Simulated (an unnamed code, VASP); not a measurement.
# SnTe in VASP and in the unnamed code

```xyz
2
Lattice="0.0000 3.2328 3.2328 3.2328 0.0000 3.2328 3.2328 3.2328 0.0000" Properties=species:S:1:pos:R:3 pbc="T T T"
Sn   -0.0928    0.0000    0.0000
Te    3.3191    3.2328    3.2328
```

Change from the starting cell: mode 1 frozen in at -0.092 Å, equal normal strain along x, y and z +0.0083.

Alike in both runs: task single point; functional PBE; k mesh 10 × 10 × 10; occupations gaussian, width 0.03 eV; no spin polarisation.

```csv
,VASP,unnamed code
version,VASP 6.6.1,unnamed code
potentials or method,"VASP PAW PBE potentials, release 64 (Sn_d, Te)","scalar-relativistic, plane waves, PAW"
plane-wave cutoff (eV),520,420
valence electrons in the cell,20,30
```

|  | VASP | unnamed code | unnamed code less VASP |
| --- | --- | --- | --- |
| gap on the k mesh at the Fermi level (eV) | 0.47 | 0.46 | -0.005 |
| least direct gap on the mesh (eV) | 0.47 | 0.46 | -0.005 |
| pressure (GPa) | -0.7 | -0.7 | +0.05 |
| traceless stress, the component that is largest in VASP (GPa) | 0.50 | 0.49 | -0.009 |
| rms of the force components (eV/Å) | 0.011 | 0.008 | -0.0028 |

Atom by atom the forces differ by 0.003 eV/Å (rms over components). VASP's potentials hold 20 valence electrons a cell and the unnamed code's 30, so a difference there can come from the potentials and not from the codes.

Neither program's run includes spin-orbit coupling.

Time and hardware:

|  | VASP | unnamed code |
| --- | --- | --- |
| wall time | not given | 14 s |
| run on | 1 core | 1 thread |
| processor | Intel Xeon 6975P-C (Granite Rapids) | Arm Neoverse V1 |
| launch command | `mpirun -np 1 vasp_std > vasp.out` | `dft run input.yaml --threads 1 --pin off --max-ram 2048MiB --backend cpu --events-out ev --progress --plain --runs-dir out` |

Each run was timed once on a shared host, so it is rough. A run may also have computed things that aren't shown. The unnamed code was a development build. These times show the scale of the cost.
